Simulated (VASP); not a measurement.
**W: single point with PBEsol**

W:

```
CELL_PARAMETERS angstrom
0.00000 2.03000 2.00970
2.03000 0.00000 2.00970
2.03000 2.03000 0.00000
ATOMIC_POSITIONS crystal
W 0.00000 0.00000 0.00000
```

This cell differs from its parent crystal: zz strain of -1 %.

```json
{
  "Program": "VASP 6.6.1",
  "Task": "single point",
  "Functional": "PBEsol",
  "Potentials or basis": "VASP PAW PBE potentials, release 64 (W_sv)",
  "Cutoff": "500 eV",
  "k mesh": "14 × 14 × 14",
  "Occupations": "fermi-dirac, width 0.05 eV",
  "Spin": "no spin polarisation",
  "Dipole correction": "no",
  "Further INCAR settings": "ALGO = Normal; EDIFF = 1e-06; NBANDS = 13"
}
```

* Pressure: -9.6 GPa
* Band gap on the k mesh: zero (bands 7 and 8 overlap by 3.66 eV)

Stress tensor (GPa, compression positive):
```
 -8.49   0.00   0.00
  0.00  -8.49   0.00
  0.00   0.00 -11.76
```

Levels at points of the mesh, in eV from the Fermi level:
| k point | band 4 | band 5 | band 6 | band 7 | band 8 | band 9 | band 10 | band 11 |
| --- | --- | --- | --- | --- | --- | --- | --- | --- |
| (0.00, 0.00, 0.00) | -37.26 | -8.94 | -0.57 | -0.57 | -0.45 | 2.44 | 2.64 | 12.84 |
| (0.50, 0.00, 0.00) | -37.41 | -5.54 | -0.83 | -0.68 | 0.64 | 4.95 | 5.04 | 10.15 |
| (0.50, 0.50, 0.00) | -37.69 | -5.41 | -4.46 | 3.17 | 4.94 | 5.73 | 5.73 | 11.57 |
| (0.50, 0.00, 0.50) | -37.66 | -5.42 | -4.43 | 2.97 | 4.96 | 5.65 | 5.80 | 11.65 |

Run time: 29 s on 1 thread of Intel Xeon 8481C, with other jobs on the host, peak memory 0.18 GiB.

Caveat: the cell differs from its parent crystal (zz strain of -1 %); the cell stands under tension; the PAW data sets were made with another functional, which shifts forces and pressure a little; spin-orbit coupling is left out, which moves the levels of the heavy elements.
